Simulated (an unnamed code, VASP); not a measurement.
**Two plane-wave programs on Al6H**

INCAR

```
ALGO     = Normal         # electronic algorithm
DIPOL    = 0.5 0.5 0.300
EDIFF    = 1E-7           # SCF threshold, eV
ENCUT    = 520            # plane-wave cutoff, eV
GGA      = PE             # functional
IDIPOL   = 3            
ISIF     = 2              # what is computed and relaxed
ISMEAR   = 0              # smearing method
LASPH    = T              # aspherical terms in the spheres
LCHARG   = T              # write CHGCAR
LDIPOL   = T            
LELF     = T              # ELF
LREAL    = F              # projectors in reciprocal space
LVACPOTAV= T            
LVHAR    = T            
LWAVE    = F              # write WAVECAR
NBANDS   = 32             # bands
NELM     = 60             # most SCF steps
PREC     = Accurate       # precision mode
SIGMA    = 0.1            # smearing width, eV
```

The input KPOINTS:

```
k-points
0
Gamma
  6 6 1
```

Contents of POSCAR:

```
Al6H
1.0
    5.7143028096      0.0000000000      0.0000000000
   -2.8571514048      4.9487313980      0.0000000000
    0.0000000000      0.0000000000     22.6016424636
Al H
12 2
Direct
    0.3333333333      0.1666666667      0.1769782885
    0.3333333333      0.6666666667      0.1769782885
    0.8333333333      0.1666666667      0.1769782885
    0.8333333333      0.6666666667      0.1769782885
    0.1666666667      0.3333333333      0.2787817904
    0.1666666667      0.8333333333      0.2787817904
    0.6666666667      0.3333333333      0.2787817904
    0.6666666667      0.8333333333      0.2787817904
    0.0000000000      0.0000000000      0.3805759903
    0.0000000000      0.5000000000      0.3805759903
    0.5000000000      0.0000000000      0.3805759903
    0.5000000000      0.5000000000      0.3805759903
    0.1370922758      0.2741845515      0.4288025739
    0.3629077242      0.7258154485      0.4288025739
```

Input for the unnamed code:

```yaml
crystal:
  lattice:
    - [5.7143028096, 0.0, 0.0]
    - [-2.8571514048, 4.948731398, 0.0]
    - [0.0, 0.0, 22.6016424636]
  atoms:
    - { symbol: Al, position: [0.3333333333, 0.1666666667, 0.1769782885] }
    - { symbol: Al, position: [0.3333333333, 0.6666666667, 0.1769782885] }
    - { symbol: Al, position: [0.8333333333, 0.1666666667, 0.1769782885] }
    - { symbol: Al, position: [0.8333333333, 0.6666666667, 0.1769782885] }
    - { symbol: Al, position: [0.1666666667, 0.3333333333, 0.2787817904] }
    - { symbol: Al, position: [0.1666666667, 0.8333333333, 0.2787817904] }
    - { symbol: Al, position: [0.6666666667, 0.3333333333, 0.2787817904] }
    - { symbol: Al, position: [0.6666666667, 0.8333333333, 0.2787817904] }
    - { symbol: Al, position: [0.0, 0.0, 0.3805759903] }
    - { symbol: Al, position: [0.0, 0.5, 0.3805759903] }
    - { symbol: Al, position: [0.5, 0.0, 0.3805759903] }
    - { symbol: Al, position: [0.5, 0.5, 0.3805759903] }
    - { symbol: H, position: [0.1370922758, 0.2741845515, 0.4288025739] }
    - { symbol: H, position: [0.3629077242, 0.7258154485, 0.4288025739] }
basis:
  ecutwfc: 420
kpoints:
  mp_grid: { grid: [6, 6, 1] }
hamiltonian:
  xc: pbe
scf:
  occupations: { method: gaussian, width: 0.1 }
output:
  forces: true
  eigenvalues: true
efield:
  axis: 3
  dipole_correction: true
  ramp_width: 0.04
```

Alike in both runs: task single point; functional PBE; k mesh 6 × 6 × 1; occupations gaussian, width 0.1 eV; no spin polarisation.

|  | VASP | unnamed code |
| --- | --- | --- |
| version | VASP 6.6.1 | unnamed code |
| potentials or method | VASP PAW PBE potentials, release 64 (Al, H) | scalar-relativistic, plane waves, PAW |
| plane-wave cutoff (eV) | 520 | 420 |
| valence electrons in the cell | 38 | 38 |

|  | VASP | unnamed code | unnamed code less VASP |
| --- | --- | --- | --- |
| gap on the k mesh at the Fermi level (eV) | none | none | - |
| rms of the force components (eV/Å) | 0.151 | 0.151 | +0.0005 |
| work function, face that differs most (eV) | 3.93 | 3.93 | -0.001 |

Atom by atom the forces differ by 0.001 eV/Å (rms over components). A gap of «none» marks a metal or a gap that the smearing closes.

Cost of the runs:

- unnamed code: 5 s of wall time on 4 threads of an Arm Neoverse V2, started by `dft run input.yaml --threads 4 --pin off --max-ram 12288MiB --backend cpu --events-out ev --progress --plain --runs-dir out`.

Each run was timed once on a shared host, so it is rough. A time includes anything else that the run computed. The unnamed code was a development build. These times show the scale of the cost.
